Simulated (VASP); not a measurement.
Wanted: the native input for a VASP 6.6.1 run.

```
Task                   : single point
Functional             : PBE
Potentials or basis    : VASP PAW PBE potentials, release 64 (Al, Co, Ni)
Cutoff                 : 520 eV
k mesh                 : 10 × 10 × 8
Occupations            : gaussian, width 0.1 eV
Spin                   : collinear spin, ferromagnetic start
Starting moments       : [0.0, 0.0, 0.0, 0.0, 0.66, 0.0, 0.15, 0.0] μB
Dipole correction      : no
Further INCAR settings : ALGO = Normal; EDIFF = 1e-07; NBANDS = 40
```

The structure of Al4CoNi3 lies in POSCAR:

```
Al4CoNi3
1.0
    4.0831345756      0.0000000000      0.0000000000
    0.0000000000      4.0831345756      0.0000000000
    0.0000000000      0.0000000000      5.7670768745
Al Co Ni
4 1 3
Direct
    0.5000000000      0.0000000000      0.7513390904
    0.5000000000      0.0000000000      0.2486609096
    0.0000000000      0.5000000000      0.7513390904
    0.0000000000      0.5000000000      0.2486609096
    0.5000000000      0.5000000000      0.0000000000
    0.0000000000      0.0000000000      0.5000000000
    0.0000000000      0.0000000000      0.0000000000
    0.5000000000      0.5000000000      0.5000000000
```

One way to write it, as run:

INCAR

```
SYSTEM = Al4CoNi3
PREC = Accurate ; ENCUT = 520
EDIFF = 1E-7 ; ISMEAR = 0
SIGMA = 0.1 ; LREAL = .False.
LASPH = .True. ; NELM = 150
ALGO = Normal ; ISIF = 2
LWAVE = .False. ; LCHARG = .True.
ISPIN = 2 ; MAGMOM = 0 0 0 0 0.66 0 0.15 0
LORBIT = 11 ; LMAXMIX = 4
GGA = PE ; LVHAR = .True.
NBANDS = 40 ; KPAR = 4
```

KPOINTS

```
regular mesh
0
Gamma
  10 10 8
  0 0 0
```

Potentials or basis: VASP PAW PBE potentials, release 64 (Al, Co, Ni).

The run is started by

```console
$ cat potpaw_PBE.64/Al/POTCAR potpaw_PBE.64/Co/POTCAR potpaw_PBE.64/Ni/POTCAR > POTCAR
$ mpirun -np 4 vasp_std > vasp.out
```

It gave:

The pressure is 0.0 GPa. The largest force is 0.008 eV/Å. The net moment is 0.78 μB per cell and the site moments are Al +0.00; Co +0.56; Ni +0.02, +0.12, +0.08 μB. The valence electrons inside the program's atomic spheres are Al 0.80; Co 8.40; Ni 9.45, 9.44 (each value once).

Run time: 5.2 min on 4 MPI ranks on AMD EPYC 7R13 Processor (Zen 3), with other jobs on the host, peak memory 0.64 GiB a rank.
